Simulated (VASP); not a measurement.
# Hf2Si (Fd-3m) in VASP: further runs

Runs on Hf2Si. Level: PBE. Tasks: single point, relaxation of cell and atoms.

Program: VASP 6.6.1. These are calculated values, not measurements. Logs are shortened: lines on timing, memory, paths and dates and some standing lists are left out, and cuts for length are marked.

### 1 The cell of the first run

The structure is cubic, space group Fd-3m (No. 227). The conventional cell has a = 7.587 Å, b = 7.587 Å, c = 7.587 Å, α = 90.00°, β = 90.00°, γ = 90.00°. Hf (site symmetry -3m) has 6 Hf at 2.68 Å and 6 Si at 3.15 Å within 3.5 Å. Within 4.1 Å of Si (site symmetry -43m) lie 12 Hf at 3.15 Å and 4 Si at 3.29 Å.

The cell was built from a structure type or drawn by symmetry, and may not be a known phase.

### 2 Single point, PBE

The input, INCAR:

```
PREC = Accurate
ENCUT = 500
EDIFF = 1E-6
ISMEAR = 0
SIGMA = 0.1
LREAL = F
LASPH = T
NELM = 120
ALGO = Normal
ISIF = 2
LWAVE = F
LCHARG = T
GGA = PE
LELF = T
LVHAR = T
NBANDS = 33
GGA_COMPAT = F
```

The input, KPOINTS:

```
Automatic mesh
0
Gamma
  4 4 4
```

The input, POSCAR:

```
Hf2Si
1.0
    0.0000000000      3.7934873300      3.7934873300
    3.7934873300      0.0000000000      3.7934873300
    3.7934873300      3.7934873300      0.0000000000
Hf Si
4 2
Direct
    0.1250000000      0.1250000000      0.1250000000
    0.6250000000      0.1250000000      0.1250000000
    0.1250000000      0.1250000000      0.6250000000
    0.1250000000      0.6250000000      0.1250000000
    0.5000000000      0.5000000000      0.5000000000
    0.7500000000      0.7500000000      0.7500000000
```

Potentials or basis: VASP PAW PBE potentials, release 64 (Hf_pv, Si).

Started as:

```
$ cat potpaw_PBE.64/Hf_pv/POTCAR potpaw_PBE.64/Si/POTCAR > POTCAR
$ mpirun -np 1 vasp_std > vasp.out
```

OUTCAR:

```text
PREC = Accurate
   ENCUT = 500
   EDIFF = 1E-6
   ISMEAR = 0
   LREAL = F
   LASPH = T
   NELM = 120
   ISIF = 2
   GGA = PE

 ion  position               nearest neighbor table
   1  0.125  0.125  0.125-   2 2.68   3 2.68   4 2.68   3 2.68   4 2.68   2 2.68   6 3.15   5 3.15
                             6 3.15   5 3.15   6 3.15   5 3.15
   2  0.625  0.125  0.125-   1 2.68   3 2.68   4 2.68   1 2.68   3 2.68   4 2.68   5 3.15   6 3.15
                             5 3.15   5 3.15   6 3.15   6 3.15
   3  0.125  0.125  0.625-   1 2.68   1 2.68   2 2.68   4 2.68   4 2.68   2 2.68   6 3.15   5 3.15
                             6 3.15   5 3.15   6 3.15   5 3.15
   4  0.125  0.625  0.125-   1 2.68   3 2.68   1 2.68   2 2.68   3 2.68   2 2.68   5 3.15   6 3.15
                             5 3.15   6 3.15   6 3.15   5 3.15
   5  0.500  0.500  0.500-   1 3.15   3 3.15   1 3.15   3 3.15   2 3.15   4 3.15   1 3.15   2 3.15
                             4 3.15   2 3.15   3 3.15   4 3.15
   6  0.750  0.750  0.750-   1 3.15   3 3.15   1 3.15   3 3.15   2 3.15   4 3.15   2 3.15   2 3.15
                             3 3.15   4 3.15   1 3.15   4 3.15

  LATTYP: Found a face centered cubic cell.
 ALAT       =     7.5869746600

  Lattice vectors:

 A1 = (   0.0000000000,   3.7934873300,   3.7934873300)
 A2 = (   3.7934873300,   0.0000000000,   3.7934873300)
 A3 = (   3.7934873300,   3.7934873300,   0.0000000000)

Analysis of symmetry for initial positions (statically):
=====================================================================
 Subroutine PRICEL returns:
 Original cell was already a primitive cell.

 Routine SETGRP: Setting up the symmetry group for a
 face centered cubic supercell.

 Subroutine GETGRP returns: Found 48 space group operations
 (whereof 24 operations were pure point group operations)
 out of a pool of 48 trial point group operations.

The static configuration has the point symmetry T_d .
 The point group associated with its full space group is O_h .

Analysis of symmetry for dynamics (positions and initial velocities):
=====================================================================
 Subroutine PRICEL returns:
 Original cell was already a primitive cell.

 Routine SETGRP: Setting up the symmetry group for a
 face centered cubic supercell.

 Subroutine GETGRP returns: Found 48 space group operations
 (whereof 24 operations were pure point group operations)
 out of a pool of 48 trial point group operations.

The dynamic configuration has the point symmetry T_d .
 The point group associated with its full space group is O_h .

 Subroutine INISYM returns: Found 48 space group operations
 (whereof 24 operations are pure point group operations),
 and found     1 'primitive' translations

----------------------------------------------------------------------------------------

                                     Primitive cell

  volume of cell :     109.1807

  direct lattice vectors                    reciprocal lattice vectors
     0.000000000  3.793487330  3.793487330    -0.131804842  0.131804842  0.131804842
     3.793487330  0.000000000  3.793487330     0.131804842 -0.131804842  0.131804842
     3.793487330  3.793487330  0.000000000     0.131804842  0.131804842 -0.131804842

  length of vectors
     5.364801231  5.364801231  5.364801231     0.228292684  0.228292684  0.228292684

  position of ions in fractional coordinates (direct lattice)
     0.125000000  0.125000000  0.125000000
     0.625000000  0.125000000  0.125000000
     0.125000000  0.125000000  0.625000000
     0.125000000  0.625000000  0.125000000
     0.500000000  0.500000000  0.500000000
     0.750000000  0.750000000  0.750000000

  ion indices of the primitive-cell ions
   primitive index   ion index
                 1           1
                 2           2
                 3           3
                 4           4
                 5           5
                 6           6

----------------------------------------------------------------------------------------

 KPOINTS: Automatic mesh

Automatic generation of k-mesh.
 Grid dimensions read from file:
 generate k-points for:    4    4    4

 Generating k-lattice:

  Cartesian coordinates                     Fractional coordinates (reciprocal lattice)
    -0.032951211  0.032951211  0.032951211     0.250000000  0.000000000  0.000000000
     0.032951211 -0.032951211  0.032951211     0.000000000  0.250000000  0.000000000
     0.032951211  0.032951211 -0.032951211     0.000000000  0.000000000  0.250000000

  Length of vectors
     0.057073171  0.057073171  0.057073171

  Shift w.r.t. Gamma in fractional coordinates (k-lattice)
     0.000000000  0.000000000  0.000000000

 Subroutine IBZKPT returns following result:
 ===========================================

 Found      8 irreducible k-points:

 Following reciprocal coordinates:
            Coordinates               Weight
  0.000000  0.000000  0.000000      1.000000
  0.250000  0.000000  0.000000      8.000000
  0.500000  0.000000  0.000000      4.000000
  0.250000  0.250000  0.000000      6.000000
  0.500000  0.250000  0.000000     24.000000
 -0.250000  0.250000  0.000000     12.000000
  0.500000  0.500000  0.000000      3.000000
 -0.250000  0.500000  0.250000      6.000000
   k-points           NKPTS =      8   k-points in BZ     NKDIM =      8   number of bands    NBANDS=     33
   number of dos      NEDOS =    301   number of ions     NIONS =      6
   total plane-waves  NPLWV =  64000
   dimension x,y,z NGX =    40 NGY =   40 NGZ =   40
   dimension x,y,z NGXF=    80 NGYF=   80 NGZF=   80
   ions per type =               4   2
   NGX,Y,Z   is equivalent  to a cutoff of  12.40, 12.40, 12.40 a.u.
   NGXF,Y,Z  is equivalent  to a cutoff of  24.79, 24.79, 24.79 a.u.
 SYSTEM =  unknown system
   PREC   = accura    normal or accurate (medium, high low for compatibility)
   ISTART =      0    job   : 0-new  1-cont  2-samecut
   ICHARG =      2    charge: 1-file 2-atom 10-const
   ISPIN  =      1    spin polarized calculation?
   LNONCOLLINEAR =      F non collinear calculations
   LSORBIT =      F    spin-orbit coupling
   LASPH  =      T    aspherical Exc in radial PAW
   ENCUT  =  500.0 eV  36.75 Ry    6.06 a.u.   9.78  9.78  9.78*2*pi/ulx,y,z
   NELM   =    120;   NELMIN=  2; NELMDL= -5     # of ELM steps
   EDIFF  = 0.1E-05   stopping-criterion for ELM
   LREAL  =      F    real-space projection
   EDIFFG = 0.1E-04   stopping-criterion for IOM
   NSW    =      0    number of steps for IOM
   IBRION =     -1    ionic relax: 0-MD 1-quasi-New 2-CG
   NFREE  =      0    steps in history (QN), initial steepest desc. (CG)
   ISIF   =      2    stress and relaxation
   ISYM   =      2    0-nonsym 1-usesym 2-fastsym
   POTIM  = 0.5000    time-step for ionic-motion
   TEBEG  =    0.0;   TEEND  =   0.0 temperature during run
   PSTRESS=    0.0 pullay stress
   NELECT =      48.0000    total number of electrons
   NUPDOWN=      -1.0000    fix difference up-down
   EMIN   =  10.00;   EMAX   =-10.00  energy-range for DOS
   EFERMI =   0.00;   METHOD = LEGACY
   ISMEAR =     0;   SIGMA  =   0.10  broadening in eV -4-tet -1-fermi 0-gaus
   EFERMI_NEDOS =   21; number of points for ismear=-14 and -15
   IALGO  =     38    algorithm
   IMIX   =      4    mixing-type and parameters
     AMIX     =   0.40;   BMIX     =  1.00
     AMIX_MAG =   1.60;   BMIX_MAG =  1.00
  volume/ion in A,a.u.               =      18.20       122.80
  Fermi-wavevector in a.u.,A,eV,Ry     =   1.244820  2.352369 21.083278  1.549577
  Thomas-Fermi vector in A             =   2.379070
   LORBIT       =      0    0 simple, 1 ext, 2 COOP (PROOUT), +10 PAW based schemes
   GGA     = PE    functional components
   LHFCALC =     F    Hartree Fock is set to
   AEXX    =    0.0000 exact exchange contribution
   IVDW    =     0    specifies the selected vdW correction
   LEPSILON=     F    determine dielectric tensor
   LRPA    =     F    only Hartree local field effects (RPA)
 non-spin polarized calculation
 Gauss-broadening in eV      SIGMA  =   0.10
  energy-cutoff  :      500.00
  volume of cell :      109.18
 maximum number of plane-waves:      2788
   NGX = 19   NGY = 19   NGZ = 19

 number of electron      48.0000002 magnetization

 Free energy of the ion-electron system (eV)
  ---------------------------------------------------
  ext. energy  EPLUGINS =         0.00000000
  ---------------------------------------------------
  free energy    TOTEN  =       -46.74990558 eV

  energy without entropy =      -46.71645809  energy(sigma->0) =      -46.73318184

 E-fermi :   6.5879     XC(G=0): -11.5381

 val. band max:        6.5143531687   @ k =   0.5000   0.0000   0.0000
 cond. band min:       6.6234369712   @ k =   0.2500   0.2500   0.0000
 fundamental gap:      0.1090838025
 Fermi energy:         6.5878925390

 k-point     1 :       0.0000    0.0000    0.0000
  band No.  band energies     occupation
      1     -25.4918      2.00000
      2     -24.2583      2.00000
      3     -24.2583      2.00000
      4     -24.2583      2.00000
      5     -23.8608      2.00000
      6     -23.8608      2.00000
[... 25 lines left out ...]
     32      11.1921      0.00000
     33      11.6972      0.00000

 k-point     2 :       0.2500    0.0000    0.0000
  band No.  band energies     occupation
      1     -25.2710      2.00000
      2     -24.1791      2.00000
      3     -24.1593      2.00000
      4     -24.1593      2.00000
      5     -23.7886      2.00000
      6     -23.7886      2.00000
[... 25 lines left out ...]
     32      11.0257      0.00000
     33      11.0315      0.00000

 k-point     3 :       0.5000    0.0000    0.0000
  band No.  band energies     occupation
      1     -25.0190      2.00000
      2     -24.0819      2.00000
      3     -24.0819      2.00000
      4     -23.7525      2.00000
      5     -23.6847      2.00000
      6     -23.4935      2.00000
[... 25 lines left out ...]
     32      10.5585      0.00000
     33      10.5588      0.00000

 k-point     4 :       0.2500    0.2500    0.0000
  band No.  band energies     occupation
      1     -25.1725      2.00000
      2     -24.2772      2.00000
      3     -24.0536      2.00000
      4     -24.0536      2.00000
      5     -23.8553      2.00000
      6     -23.7210      2.00000
[... 25 lines left out ...]
     32      10.1659      0.00000
     33      11.3036      0.00000

 k-point     5 :       0.5000    0.2500    0.0000
  band No.  band energies     occupation
      1     -24.8276      2.00000
      2     -24.2175      2.00000
      3     -23.9333      2.00000
      4     -23.9133      2.00000
      5     -23.6472      2.00000
      6     -23.5624      2.00000
[... 25 lines left out ...]
     32       9.8609      0.00000
     33      10.5774      0.00000

 k-point     6 :      -0.2500    0.2500    0.0000
  band No.  band energies     occupation
      1     -24.9709      2.00000
      2     -24.1543      2.00000
      3     -24.0132      2.00000
      4     -23.9909      2.00000
      5     -23.7878      2.00000
      6     -23.5559      2.00000
[... 25 lines left out ...]
     32      10.2881      0.00000
     33      10.6397      0.00000

 k-point     7 :       0.5000    0.5000    0.0000
  band No.  band energies     occupation
      1     -24.5087      2.00000
      2     -24.5087      2.00000
      3     -23.6676      2.00000
      4     -23.6676      2.00000
      5     -23.6137      2.00000
      6     -23.6137      2.00000
[... 25 lines left out ...]
     32       9.6338      0.00000
     33      10.5594      0.00000

 k-point     8 :      -0.2500    0.5000    0.2500
  band No.  band energies     occupation
      1     -24.4572      2.00000
      2     -24.4572      2.00000
      3     -23.9107      2.00000
      4     -23.9107      2.00000
      5     -23.5326      2.00000
      6     -23.5326      2.00000
[... 25 lines left out ...]
     32       9.0312      0.00000
     33       9.6967      0.00000

------------------------ aborting loop because EDIFF is reached ----------------------------------------

  FORCE on cell =-STRESS in cart. coord.  units (eV):
  Direction    XX          YY          ZZ          XY          YZ          ZX
  --------------------------------------------------------------------------------------
  -------------------------------------------------------------------------------------
  Total        9.3279517      9.3279517      9.3279517     -0.0000000      0.0000000      0.0000000
  in kB      136.8834565    136.8834565    136.8834565     -0.0000000      0.0000000      0.0000000
  external PRESSURE =     136.8834565 kB  Pullay stress =       0.0000000 kB

 VOLUME and BASIS-vectors are now :
 -----------------------------------------------------------------------------
  energy-cutoff  :      500.00
  volume of cell :      109.18
      direct lattice vectors                 reciprocal lattice vectors
     0.000000000  3.793487330  3.793487330    -0.131804842  0.131804842  0.131804842
     3.793487330  0.000000000  3.793487330     0.131804842 -0.131804842  0.131804842
     3.793487330  3.793487330  0.000000000     0.131804842  0.131804842 -0.131804842

 POSITION                                       TOTAL-FORCE (eV/Angst)
 -----------------------------------------------------------------------------------
      0.94837      0.94837      0.94837         0.000000      0.000000     -0.000000
      0.94837      2.84512      2.84512         0.000000      0.000000     -0.000000
      2.84512      2.84512      0.94837         0.000000      0.000000     -0.000000
      2.84512      0.94837      2.84512         0.000000      0.000000     -0.000000
      3.79349      3.79349      3.79349        -0.000000     -0.000000     -0.000000
      5.69023      5.69023      5.69023         0.000000      0.000000      0.000000
 -----------------------------------------------------------------------------------
    total drift:                                0.000000     -0.000000      0.000000

  FREE ENERGIE OF THE ION-ELECTRON SYSTEM (eV)
  ---------------------------------------------------
  free  energy   TOTEN  =       -46.7499055826 eV

  energy  without entropy=      -46.7164580899  energy(sigma->0) =      -46.73318184
```

It took 20 s on 1 thread of Intel Xeon 6975P-C (Granite Rapids), shared host; peak memory 0.24 GiB.

Results:

```
Free energy            : -46.7499 eV
Pressure               : 13.7 GPa
Band gap on the k mesh : zero (bands 24 and 25 overlap by 1.15 eV)
```

Caveat: the cell stands under pressure; spin-orbit coupling is left out, which moves the levels of the heavy elements.

### 3 Single point, PBE

This run uses another cell than the first one, of 20.82 Å³/atom.

The input, INCAR:

```
PREC     = Accurate       # precision mode
ENCUT    = 500            # plane-wave cutoff, eV
EDIFF    = 1E-6           # SCF threshold, eV
ISMEAR   = 0              # smearing method
SIGMA    = 0.1            # smearing width, eV
LREAL    = False          # projectors in reciprocal space
LASPH    = True           # aspherical terms in the spheres
NELM     = 120            # most SCF steps
ALGO     = Normal         # electronic algorithm
ISIF     = 2              # what is computed and relaxed
LWAVE    = False          # write WAVECAR
LCHARG   = True           # write CHGCAR
GGA      = PE             # functional
LELF     = True           # ELF
LVHAR    = True         
NBANDS   = 33             # bands
GGA_COMPAT= False
```

KPOINTS is that of step 2.

POSCAR, as its differences from that of step 2:

```diff
@@ -2,5 +2,5 @@
 1.0
-    0.0000000000      3.7934873300      3.7934873300
-    3.7934873300      0.0000000000      3.7934873300
-    3.7934873300      3.7934873300      0.0000000000
+    0.0000000000      3.9673603007      3.9673603007
+    3.9673603007      0.0000000000      3.9673603007
+    3.9673603007      3.9673603007      0.0000000000
 Hf Si
```

Potentials or basis: VASP PAW PBE potentials, release 64 (Hf_pv, Si).

Started as:

```
$ cat potpaw_PBE.64/Hf_pv/POTCAR potpaw_PBE.64/Si/POTCAR > POTCAR
$ mpirun -np 1 vasp_std > vasp.out
```

OUTCAR:

```text
PREC = Accurate
   ENCUT = 500
   EDIFF = 1E-6
   ISMEAR = 0
   LREAL = False
   LASPH = True
   NELM = 120
   ISIF = 2
   GGA = PE

 ion  position               nearest neighbor table
   1  0.125  0.125  0.125-   2 2.81   3 2.81   4 2.81   3 2.81   4 2.81   2 2.81   6 3.29   5 3.29
                             6 3.29   5 3.29   6 3.29   5 3.29
   2  0.625  0.125  0.125-   1 2.81   3 2.81   4 2.81   1 2.81   3 2.81   4 2.81   5 3.29   6 3.29
                             5 3.29   5 3.29   6 3.29   6 3.29
   3  0.125  0.125  0.625-   1 2.81   1 2.81   2 2.81   4 2.81   4 2.81   2 2.81   6 3.29   5 3.29
                             6 3.29   5 3.29   6 3.29   5 3.29
[... 485 lines left out ...]
  Total       -0.4444308     -0.4444308     -0.4444308     -0.0000000     -0.0000000      0.0000000
  in kB       -5.7013771     -5.7013771     -5.7013771     -0.0000000     -0.0000000      0.0000000
  external PRESSURE =      -5.7013771 kB  Pullay stress =       0.0000000 kB

 VOLUME and BASIS-vectors are now :
 -----------------------------------------------------------------------------
  energy-cutoff  :      500.00
  volume of cell :      124.89
      direct lattice vectors                 reciprocal lattice vectors
     0.000000000  3.967360301  3.967360301    -0.126028382  0.126028382  0.126028382
     3.967360301  0.000000000  3.967360301     0.126028382 -0.126028382  0.126028382
     3.967360301  3.967360301  0.000000000     0.126028382  0.126028382 -0.126028382

 POSITION                                       TOTAL-FORCE (eV/Angst)
 -----------------------------------------------------------------------------------
      0.99184      0.99184      0.99184        -0.000000      0.000000      0.000000
      0.99184      2.97552      2.97552        -0.000000     -0.000000      0.000000
      2.97552      2.97552      0.99184        -0.000000      0.000000      0.000000
      2.97552      0.99184      2.97552        -0.000000     -0.000000      0.000000
      3.96736      3.96736      3.96736        -0.000000     -0.000000     -0.000000
      5.95104      5.95104      5.95104         0.000000      0.000000      0.000000
 -----------------------------------------------------------------------------------
    total drift:                                0.000000     -0.000000      0.000000

  FREE ENERGIE OF THE ION-ELECTRON SYSTEM (eV)
  ---------------------------------------------------
  free  energy   TOTEN  =       -47.2942692355 eV

  energy  without entropy=      -47.2369838037  energy(sigma->0) =      -47.26562652
```

Wall time 25 s (1 thread of Intel Xeon 6975P-C (Granite Rapids), shared host); peak memory 0.25 GiB.

What came out:

```
Free energy            : -47.2943 eV
Pressure               : -0.6 GPa
Band gap on the k mesh : zero (bands 24 and 25 overlap by 0.59 eV)
```

Levels at points of the mesh, in eV from the Fermi level:
```
           k point  band 21  band 22  band 23  band 24  band 25  band 26  band 27  band 28
(0.00, 0.00, 0.00)    -2.60    -0.61    -0.61    -0.61    -0.60    -0.60     1.72     3.39
(0.50, 0.00, 0.00)    -1.06    -1.06    -0.23    -0.06     0.71     0.71     1.03     1.03
(0.50, 0.50, 0.00)    -1.33    -1.33     0.00     0.00     1.05     1.05     1.24     1.24
```

Caveat: spin-orbit coupling is left out, which moves the levels of the heavy elements.

[end of part 1 of 2]
